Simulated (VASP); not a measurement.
# BeS (R3m) in VASP: further runs

The runs below take BeS through single point, with PBE.

All numbers are computed with VASP 6.6.1; they aren't measurements. Logs are shortened: lines on timing, memory, paths and dates and some standing lists are left out, and cuts for length are marked.

## Step 1: The cell of the first run

It takes space group R3m (No. 160, trigonal). The conventional cell has a = 3.477 Å, b = 3.477 Å, c = 8.403 Å, α = 90.00°, β = 90.00°, γ = 120.00°. Be (site symmetry 3m) has 4 S at 2.11 to 2.12 Å within 2.8 Å. Within 2.8 Å of S (site symmetry 3m) lie 4 Be at 2.11 to 2.12 Å.

## Step 2: Single point, PBE (epitaxial 111 strain +1.0%)

The input, INCAR:

```
  ALGO = Normal
  EDIFF = 1E-7
  ENCUT = 520
  GGA = PE
  ISIF = 2
  ISMEAR = -1
  LASPH = T
  LCHARG = T
  LELF = T
  LREAL = F
  LVHAR = T
  LWAVE = F
  NBANDS = 11
  NELM = 100
  PREC = Accurate
  SIGMA = 0.02
```

The input, KPOINTS:

```
k-points
0
Gamma
  10 10 10
```

The input, POSCAR:

```
BeS
1.0
   -0.0219892001      2.4366600925      2.4366600925
    2.4366600925     -0.0219892001      2.4366600925
    2.4366600925      2.4366600925     -0.0219892001
Be S
1 1
Direct
   -0.0004183683     -0.0004183683     -0.0004183683
    0.2504183683      0.2504183683      0.2504183683
```

Potentials or basis: VASP PAW PBE potentials, release 64 (Be, S).

Started as:

```sh
cat potpaw_PBE.64/Be/POTCAR potpaw_PBE.64/S/POTCAR > POTCAR
mpirun -np 1 vasp_std > vasp.out
```

OUTCAR:

```text
EDIFF = 1E-7
   ENCUT = 520
   GGA = PE
   ISIF = 2
   ISMEAR = -1
   LASPH = T
   LREAL = F
   NELM = 100
   PREC = Accurate

 ion  position               nearest neighbor table
   1  1.000  1.000  1.000-   2 2.11   2 2.12   2 2.12   2 2.12
   2  0.250  0.250  0.250-   1 2.11   1 2.12   1 2.12   1 2.12

  LATTYP: Found a trigonal (rhomboedric) cell.
 ALAT       =     3.4460279073
 COS(alpha) =     0.4909556888

  Lattice vectors:

 A1 = (  -0.0219892001,   2.4366600925,   2.4366600925)
 A2 = (   2.4366600925,  -0.0219892001,   2.4366600925)
 A3 = (   2.4366600925,   2.4366600925,  -0.0219892001)

Analysis of symmetry for initial positions (statically):
=====================================================================
 Subroutine PRICEL returns:
 Original cell was already a primitive cell.

 Routine SETGRP: Setting up the symmetry group for a
 trigonal (rhombohedral) supercell.

 Subroutine GETGRP returns: Found  6 space group operations
 (whereof  6 operations were pure point group operations)
 out of a pool of 12 trial point group operations.

The static configuration has the point symmetry C_3v.

Analysis of symmetry for dynamics (positions and initial velocities):
=====================================================================
 Subroutine PRICEL returns:
 Original cell was already a primitive cell.

 Routine SETGRP: Setting up the symmetry group for a
 trigonal (rhombohedral) supercell.

 Subroutine GETGRP returns: Found  6 space group operations
 (whereof  6 operations were pure point group operations)
 out of a pool of 12 trial point group operations.

The dynamic configuration has the point symmetry C_3v.

 Subroutine INISYM returns: Found  6 space group operations
 (whereof  6 operations are pure point group operations),
 and found     1 'primitive' translations

----------------------------------------------------------------------------------------

                                     Primitive cell

  volume of cell :      29.3261

  direct lattice vectors                    reciprocal lattice vectors
    -0.021989200  2.436660092  2.436660092    -0.202441924  0.204285462  0.204285462
     2.436660092 -0.021989200  2.436660092     0.204285462 -0.202441924  0.204285462
     2.436660092  2.436660092 -0.021989200     0.204285462  0.204285462 -0.202441924

  length of vectors
     3.446027907  3.446027907  3.446027907     0.352771644  0.352771644  0.352771644

  position of ions in fractional coordinates (direct lattice)
     0.999581632  0.999581632  0.999581632
[... 77 lines left out ...]
   NELM   =    100;   NELMIN=  2; NELMDL= -5     # of ELM steps
   EDIFF  = 0.1E-06   stopping-criterion for ELM
   LREAL  =      F    real-space projection
   EDIFFG = 0.1E-05   stopping-criterion for IOM
   NSW    =      0    number of steps for IOM
   IBRION =     -1    ionic relax: 0-MD 1-quasi-New 2-CG
   NFREE  =      0    steps in history (QN), initial steepest desc. (CG)
   ISIF   =      2    stress and relaxation
   ISYM   =      2    0-nonsym 1-usesym 2-fastsym
   POTIM  = 0.5000    time-step for ionic-motion
   TEBEG  =    0.0;   TEEND  =   0.0 temperature during run
   PSTRESS=    0.0 pullay stress
   NELECT =       8.0000    total number of electrons
   NUPDOWN=      -1.0000    fix difference up-down
   EMIN   =  10.00;   EMAX   =-10.00  energy-range for DOS
   EFERMI =   0.00;   METHOD = LEGACY
   ISMEAR =    -1;   SIGMA  =   0.02  broadening in eV -4-tet -1-fermi 0-gaus
   EFERMI_NEDOS =   21; number of points for ismear=-14 and -15
   IALGO  =     38    algorithm
   IMIX   =      4    mixing-type and parameters
     AMIX     =   0.40;   BMIX     =  1.00
     AMIX_MAG =   1.60;   BMIX_MAG =  1.00
  volume/ion in A,a.u.               =      14.66        98.95
  Fermi-wavevector in a.u.,A,eV,Ry     =   1.061745  2.006407 15.337875  1.127302
  Thomas-Fermi vector in A             =   2.197172
   LORBIT       =      0    0 simple, 1 ext, 2 COOP (PROOUT), +10 PAW based schemes
   GGA     = PE    functional components
[... 5 lines left out ...]
 non-spin polarized calculation
  energy-cutoff  :      520.00
  volume of cell :       29.33
 maximum number of plane-waves:       806
 NGX is ok and might be reduce to    28
   NGX = 13   NGY = 13   NGZ = 13

 number of electron       7.9999999 magnetization

 Free energy of the ion-electron system (eV)
  ---------------------------------------------------
  ext. energy  EPLUGINS =         0.00000000
  ---------------------------------------------------
  free energy    TOTEN  =       -10.01067515 eV

  energy without entropy =      -10.01067515  energy(sigma->0) =      -10.01067515

 E-fermi :   4.3257     XC(G=0):  -9.6161

 val. band max:        3.9498817950   @ k =   0.0000   0.0000   0.0000
 cond. band min:       7.0599423615   @ k =   0.5000   0.5000   0.0000
 fundamental gap:      3.1100605665
 Fermi energy:         4.3257348628

 k-point     1 :       0.0000    0.0000    0.0000
  band No.  band energies     occupation
      1      -9.6179      2.00000
      2       3.8619      2.00000
      3       3.8619      2.00000
      4       3.9499      2.00000
      5       9.4568      0.00000
      6       9.5132      0.00000
      7       9.5132      0.00000
      8       9.7747      0.00000
      9      16.6512      0.00000
     10      16.6512      0.00000
     11      18.5495      0.00000
[... 309 lines left out ...]
 k-point    24 :       0.4000    0.3000   -0.0000
  band No.  band energies     occupation
      1      -8.0935      2.00000
      2      -0.1746      2.00000
      3       1.4964      2.00000
      4       1.8353      2.00000
      5       7.9997      0.00000
      6       9.7275      0.00000
      7      13.8749      0.00000
      8      14.0554      0.00000
      9      17.3503      0.00000
     10      19.1464      0.00000
     11      20.4861      0.00000

 [... further k-points ...]
[... 5 lines left out ...]
  --------------------------------------------------------------------------------------
  -------------------------------------------------------------------------------------
  Total       -0.1917996     -0.1917996     -0.1917996      0.1334636      0.1334636      0.1334636
  in kB      -10.4786226    -10.4786226    -10.4786226      7.2915410      7.2915410      7.2915410
  external PRESSURE =     -10.4786226 kB  Pullay stress =       0.0000000 kB

 VOLUME and BASIS-vectors are now :
 -----------------------------------------------------------------------------
  energy-cutoff  :      520.00
  volume of cell :       29.33
      direct lattice vectors                 reciprocal lattice vectors
    -0.021989200  2.436660092  2.436660092    -0.202441924  0.204285462  0.204285462
     2.436660092 -0.021989200  2.436660092     0.204285462 -0.202441924  0.204285462
     2.436660092  2.436660092 -0.021989200     0.204285462  0.204285462 -0.202441924

 POSITION                                       TOTAL-FORCE (eV/Angst)
 -----------------------------------------------------------------------------------
      4.84930      4.84930      4.84930        -0.002668     -0.002668     -0.002668
      1.21486      1.21486      1.21486         0.002668      0.002668      0.002668
 -----------------------------------------------------------------------------------
    total drift:                                0.000006      0.000006      0.000006

  FREE ENERGIE OF THE ION-ELECTRON SYSTEM (eV)
  ---------------------------------------------------
  free  energy   TOTEN  =       -10.0106751466 eV

  energy  without entropy=      -10.0106751466  energy(sigma->0) =      -10.01067515
```

OSZICAR:

```text
N       E                     dE             d eps       ncg     rms          rms(c)
DAV:   1     0.202285383185E+02    0.20229E+02   -0.38877E+03  2568   0.625E+02
DAV:   2    -0.893981724333E+01   -0.29168E+02   -0.27636E+02  3347   0.115E+02
DAV:   3    -0.101645485156E+02   -0.12247E+01   -0.12222E+01  3293   0.235E+01
DAV:   4    -0.101719286570E+02   -0.73801E-02   -0.73786E-02  3169   0.208E+00
DAV:   5    -0.101719884726E+02   -0.59816E-04   -0.59815E-04  3343   0.185E-01    0.545E+00
DAV:   6    -0.100453384711E+02    0.12665E+00   -0.12174E-01  2902   0.163E+00    0.372E+00
DAV:   7    -0.100092405014E+02    0.36098E-01   -0.10849E-01  3158   0.171E+00    0.103E+00
DAV:   8    -0.100105289705E+02   -0.12885E-02   -0.66301E-03  3350   0.411E-01    0.135E-01
DAV:   9    -0.100106166248E+02   -0.87654E-04   -0.50127E-04  3198   0.140E-01    0.268E-02
DAV:  10    -0.100106692561E+02   -0.52631E-04   -0.79067E-05  3038   0.518E-02    0.126E-02
DAV:  11    -0.100106747699E+02   -0.55138E-05   -0.15308E-05  3270   0.207E-02    0.884E-03
DAV:  12    -0.100106750663E+02   -0.29635E-06   -0.40553E-07  3152   0.439E-03    0.201E-03
DAV:  13    -0.100106752006E+02   -0.13431E-06   -0.96341E-08  3026   0.171E-03    0.270E-03
DAV:  14    -0.100106751466E+02    0.53951E-07   -0.11213E-08  1462   0.514E-04
   1 F= -.10010675E+02 E0= -.10010675E+02  d E =-.568388E-11
```

Run time: 38 s. Hardware: 1 thread of Intel Xeon 6975P-C, shared host; peak memory 0.17 GiB.

What came out:

```yaml
Free_energy: -10.0107 eV
Pressure: -1.0 GPa
Largest_force: 0.005 eV/Å
Band_gap_on_the_k_mesh: 3.11 eV, indirect (least direct gap 5.51 eV)
```

Forces in eV/Å, atoms in the order of the input:
```
Be  -0.003 -0.003 -0.003
S    0.003  0.003  0.003
```

Stress tensor (GPa, compression positive):
```
-1.05  0.73  0.73
 0.73 -1.05  0.73
 0.73  0.73 -1.05
```

Caveat: the cell differs from its parent crystal (epitaxial 111 strain +1.0%).

## Step 3: Single point, PBE (epitaxial 111 strain +2.0%)

The input, INCAR:

```
ALGO = Normal ; EDIFF = 1E-6
ENCUT = 520 ; GGA = PE
ISIF = 2 ; ISMEAR = -1
LASPH = True ; LCHARG = False
LREAL = False ; LWAVE = False
NBANDS = 11 ; NELM = 60
PREC = Accurate ; SIGMA = 0.02
```

KPOINTS is that of step 2.

The input, POSCAR:

```
BeS
1.0
   -0.0439116223      2.4390807326      2.4390807326
    2.4390807326     -0.0439116223      2.4390807326
    2.4390807326      2.4390807326     -0.0439116223
Be S
1 1
Direct
   -0.0007921411     -0.0007921411     -0.0007921411
    0.2507921411      0.2507921411      0.2507921411
```

Potentials or basis: VASP PAW PBE potentials, release 64 (Be, S).

Started as:

```sh
cat potpaw_PBE.64/Be/POTCAR potpaw_PBE.64/S/POTCAR > POTCAR
mpirun -np 1 vasp_std > vasp.out
```

Wall time 34 s (1 thread of Intel Xeon 6975P-C, shared host); peak memory 0.18 GiB.

Results (log left out):

| Quantity | Value |
| --- | --- |
| Free energy | -10.0003 eV |
| Pressure | -2.4 GPa |
| Largest force | 0.010 eV/Å |
| Band gap on the k mesh | 3.09 eV, indirect (least direct gap 5.27 eV) |

Forces in eV/Å, atoms in the order of the input:
```
Be  -0.006 -0.006 -0.006
S    0.006  0.006  0.006
```

Stress tensor (GPa, compression positive):
```
-2.41  1.40  1.40
 1.40 -2.41  1.40
 1.40  1.40 -2.41
```

Levels at points of the mesh, in eV from the valence-band top:
```
           k point  band 1  band 2  band 3  band 4  band 5  band 6  band 7  band 8
(0.00, 0.00, 0.00)  -13.51   -0.16   -0.16    0.00    5.27    5.46    5.46    5.95
(0.50, 0.00, 0.00)  -12.05   -5.63   -1.07   -1.01    5.27    6.40    6.61   10.90
(0.50, 0.50, 0.00)  -11.52   -4.91   -2.71   -2.49    3.09    4.85   12.23   12.35
(0.50, 0.50, 0.50)  -11.92   -5.60   -1.21   -1.21    5.00    6.33    6.33   10.79
```

Caveat: the cell differs from its parent crystal (epitaxial 111 strain +2.0%).

## Step 4: Single point, PBE (epitaxial 111 strain +3.0%)

The input, INCAR:

```
SYSTEM = BeS
PREC = Accurate ; ENCUT = 520
EDIFF = 1E-6 ; ISMEAR = -1
SIGMA = 0.02 ; LREAL = .False.
LASPH = .True. ; NELM = 80
ALGO = Normal ; ISIF = 2
LWAVE = .False. ; LCHARG = .False.
GGA = PE ; NBANDS = 11
```

The input, KPOINTS:

```
regular mesh
0
Gamma
  10 10 10
  0 0 0
```

The input, POSCAR:

```
BeS
1.0
   -0.0657638974      2.4415715199      2.4415715199
    2.4415715199     -0.0657638974      2.4415715199
    2.4415715199      2.4415715199     -0.0657638974
Be S
1 1
Direct
   -0.0011243167     -0.0011243167     -0.0011243167
    0.2511243167      0.2511243167      0.2511243167
```

Potentials or basis: VASP PAW PBE potentials, release 64 (Be, S).

Started as:

```sh
cat potpaw_PBE.64/Be/POTCAR potpaw_PBE.64/S/POTCAR > POTCAR
mpirun -np 1 vasp_std > vasp.out
```

OUTCAR:

```text
SYSTEM = BeS
   PREC = Accurate
   ENCUT = 520
   EDIFF = 1E-6
   ISMEAR = -1
   LREAL = .False.
   LASPH = .True.
   NELM = 80
   ISIF = 2
   GGA = PE

 ion  position               nearest neighbor table
   1  0.999  0.999  0.999-   2 2.10   2 2.16   2 2.16   2 2.16
   2  0.251  0.251  0.251-   1 2.10   1 2.16   1 2.16   1 2.16

  LATTYP: Found a trigonal (rhomboedric) cell.
 ALAT       =     3.4535297688
 COS(alpha) =     0.4728933894

  Lattice vectors:

 A1 = (  -0.0657638974,   2.4415715199,   2.4415715199)
[... 512 lines left out ...]
      5       7.7246      0.00000
      6       9.3829      0.00000
      7      13.3085      0.00000
      8      13.6477      0.00000
      9      16.6808      0.00000
     10      18.6919      0.00000
     11      19.9346      0.00000

 [... further k-points ...]
[... 5 lines left out ...]
  --------------------------------------------------------------------------------------
  -------------------------------------------------------------------------------------
  Total       -0.6906963     -0.6906963     -0.6906963      0.3830241      0.3830241      0.3830241
  in kB      -36.5394502    -36.5394502    -36.5394502     20.2628728     20.2628728     20.2628728
  external PRESSURE =     -36.5394502 kB  Pullay stress =       0.0000000 kB

 VOLUME and BASIS-vectors are now :
 -----------------------------------------------------------------------------
  energy-cutoff  :      520.00
  volume of cell :       30.29
      direct lattice vectors                 reciprocal lattice vectors
    -0.065763897  2.441571520  2.441571520    -0.196692594  0.202137173  0.202137173
     2.441571520 -0.065763897  2.441571520     0.202137173 -0.196692594  0.202137173
     2.441571520  2.441571520 -0.065763897     0.202137173  0.202137173 -0.196692594

 POSITION                                       TOTAL-FORCE (eV/Angst)
 -----------------------------------------------------------------------------------
      4.81196      4.81196      4.81196        -0.008530     -0.008530     -0.008530
      1.20976      1.20976      1.20976         0.008530      0.008530      0.008530
 -----------------------------------------------------------------------------------
    total drift:                                0.000002      0.000002      0.000002

  FREE ENERGIE OF THE ION-ELECTRON SYSTEM (eV)
  ---------------------------------------------------
  free  energy   TOTEN  =        -9.9828355449 eV

  energy  without entropy=       -9.9828355449  energy(sigma->0) =       -9.98283554
```

OSZICAR:

```text
N       E                     dE             d eps       ncg     rms          rms(c)
DAV:   1     0.203043334685E+02    0.20304E+02   -0.37817E+03  2552   0.620E+02
DAV:   2    -0.891363295016E+01   -0.29218E+02   -0.28061E+02  3364   0.114E+02
DAV:   3    -0.101253534993E+02   -0.12117E+01   -0.12092E+01  3277   0.233E+01
DAV:   4    -0.101330365611E+02   -0.76831E-02   -0.76815E-02  3124   0.215E+00
DAV:   5    -0.101331054648E+02   -0.68904E-04   -0.68903E-04  3359   0.202E-01    0.523E+00
DAV:   6    -0.100125919090E+02    0.12051E+00   -0.13354E-01  2898   0.166E+00    0.358E+00
DAV:   7    -0.998128046881E+01    0.31311E-01   -0.10054E-01  3120   0.163E+00    0.109E+00
DAV:   8    -0.998267849044E+01   -0.13980E-02   -0.71021E-03  3326   0.426E-01    0.131E-01
DAV:   9    -0.998275788119E+01   -0.79391E-04   -0.51387E-04  3202   0.144E-01    0.320E-02
DAV:  10    -0.998282765520E+01   -0.69774E-04   -0.86754E-05  3002   0.569E-02    0.167E-02
DAV:  11    -0.998283511767E+01   -0.74625E-05   -0.14651E-05  3325   0.212E-02    0.112E-02
DAV:  12    -0.998283554492E+01   -0.42725E-06   -0.47342E-07  2616   0.463E-03
   1 F= -.99828355E+01 E0= -.99828355E+01  d E =-.116768E-10
```

stdout:

```text
POSCAR found type information on POSCAR BeS
 POSCAR found :  2 types and       2 ions
 scaLAPACK will be used
 LDA part: xc-table for (Slater+PW92), standard interpolation
 POSCAR, INCAR and KPOINTS ok, starting setup
 FFT: planning ... GRIDC
 FFT: planning ... GRID_SOFT
 FFT: planning ... GRID
 WAVECAR not read
 entering main loop
```

Run time: 42 s. Hardware: 1 thread of Intel Xeon 6975P-C, shared host; peak memory 0.17 GiB.

What came out:

```
Free energy            : -9.9828 eV
Pressure               : -3.7 GPa
Largest force          : 0.015 eV/Å
Band gap on the k mesh : 3.07 eV, indirect (least direct gap 5.04 eV)
```

Forces in eV/Å, atoms in the order of the input:
```
Be  -0.009 -0.009 -0.009
S    0.009  0.009  0.009
```

Caveat: the cell differs from its parent crystal (epitaxial 111 strain +3.0%). A k mesh can miss the band edges.

## Step 5: Summary

| cell | gap on the mesh (eV) | pressure (GPa) | largest force (eV/Å) |
| --- | --- | --- | --- |
| a = 3.446 Å, angles 60.6°, 2 atoms | 3.11 | -1.0 | - |
| a = 3.450 Å, angles 61.2°, 2 atoms | 3.09 | -2.4 | 0.01 |
| a = 3.454 Å, angles 61.8°, 2 atoms | 3.07 | -3.7 | 0.01 |

Alike in all rows: task single point; level PBE; potentials or basis VASP PAW PBE potentials, release 64 (Be, S); no spin polarisation; k mesh 10 × 10 × 10; cutoff (eV) 520; smearing fermi-dirac 0.02 eV.

Total energies depend on the potentials used, so only differences within one code and one set of settings carry meaning.
